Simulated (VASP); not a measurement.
## Si3N4: relaxation of the atoms with PBE

Si3N4:

```
Si N
1.0
     7.61700    0.00000    0.00000
    -3.80850    6.59652    0.00000
     0.00000    0.00000    2.91340
Si N
6 8
Cartesian
  -1.5923 5.1116 0.7284
  2.3940 1.1768 2.1851
  0.1779 2.6617 0.7284
  5.4008 1.4849 2.1851
  1.4145 5.4197 0.7284
  3.6306 3.9348 2.1851
  0.0000 4.3977 0.7284
  3.8085 2.1988 2.1851
  2.4336 0.2164 0.7284
  1.0294 2.2158 2.1851
  6.2128 1.9994 0.7284
  1.3749 6.3801 2.1851
  2.7791 4.3807 0.7284
  -2.4043 4.5971 2.1851
```

- Program: VASP 6.6.1
- Task: relaxation of the atoms
- Functional: PBE
- Potentials or basis: VASP PAW PBE potentials, release 64 (Si, N)
- Cutoff: 520 eV
- k mesh: 4 × 4 × 9
- Occupations: fermi-dirac, width 0.01 eV
- Spin: no spin polarisation
- Dipole correction: no
- Further INCAR settings: ALGO = Normal; EDIFF = 1e-07; IBRION = 2; EDIFFG = -0.02; NSW = 80

```
Energy gained by relaxing    : 12.4 meV/atom
Ionic steps                  : 9
Pressure after relaxing      : 3.8 GPa
Largest force after relaxing : 0.017 eV/Å
Band gap on the k mesh       : 4.31 eV (least direct gap 4.49 eV)
```

Forces in eV/Å, atoms in the order of the input:
```
Si   0.014 -0.004  0.000
Si   0.010  0.010  0.000
Si  -0.003  0.014  0.000
Si  -0.014  0.004  0.000
Si  -0.010 -0.010  0.000
Si   0.003 -0.014  0.000
N    0.000  0.000  0.000
N    0.000  0.000  0.000
N   -0.001 -0.017  0.000
N    0.014 -0.009  0.000
N    0.015  0.008  0.000
N    0.001  0.017  0.000
N   -0.014  0.009  0.000
N   -0.015 -0.008  0.000
```

Stress tensor (GPa, compression positive):
```
3.89 0.00 0.00
0.00 3.89 0.00
0.00 0.00 3.51
```

Step by step:
```csv
step,energy change (eV),largest force (eV/Å),pressure (GPa)
1,0.0000,1.1744,4.13
2,0.0287,1.6063,4.67
3,-0.1307,0.3115,4.18
4,-0.1581,0.1565,4.10
5,-0.1673,0.0649,4.03
6,-0.1692,0.0570,3.98
7,-0.1720,0.0922,3.82
8,-0.1729,0.0335,3.79
9,-0.1731,0.0167,3.76
```

Final structure:
```yaml
crystal:
  lattice:
    - [7.61700, 0.00000, 0.00000]
    - [-3.80850, 6.59652, 0.00000]
    - [0.00000, 0.00000, 2.91340]
  atoms:
    - { symbol: Si, position: [0.17430, 0.76828, 0.25000] }
    - { symbol: Si, position: [0.40603, 0.17430, 0.75000] }
    - { symbol: Si, position: [0.23172, 0.40603, 0.25000] }
    - { symbol: Si, position: [0.82570, 0.23172, 0.75000] }
    - { symbol: Si, position: [0.59397, 0.82570, 0.25000] }
    - { symbol: Si, position: [0.76828, 0.59397, 0.75000] }
    - { symbol: N, position: [0.33333, 0.66667, 0.25000] }
    - { symbol: N, position: [0.66667, 0.33333, 0.75000] }
    - { symbol: N, position: [0.32984, 0.03032, 0.25000] }
    - { symbol: N, position: [0.29952, 0.32984, 0.75000] }
    - { symbol: N, position: [0.96968, 0.29952, 0.25000] }
    - { symbol: N, position: [0.67016, 0.96968, 0.75000] }
    - { symbol: N, position: [0.70048, 0.67016, 0.25000] }
    - { symbol: N, position: [0.03032, 0.70048, 0.75000] }
```

Levels at points of the mesh, in eV from the valence-band top:
```tsv
k point	band 30	band 31	band 32	band 33	band 34	band 35
(0.00, 0.00, 0.00)	-0.44	-0.37	-0.18	4.31	4.74	4.88
(0.50, 0.00, 0.00)	-0.75	-0.31	-0.23	4.61	4.70	4.86
```

Run time: 22 min on 1 thread of Intel Xeon 8481C, with other jobs on the host, peak memory 0.32 GiB.

A k mesh can miss the band edges.
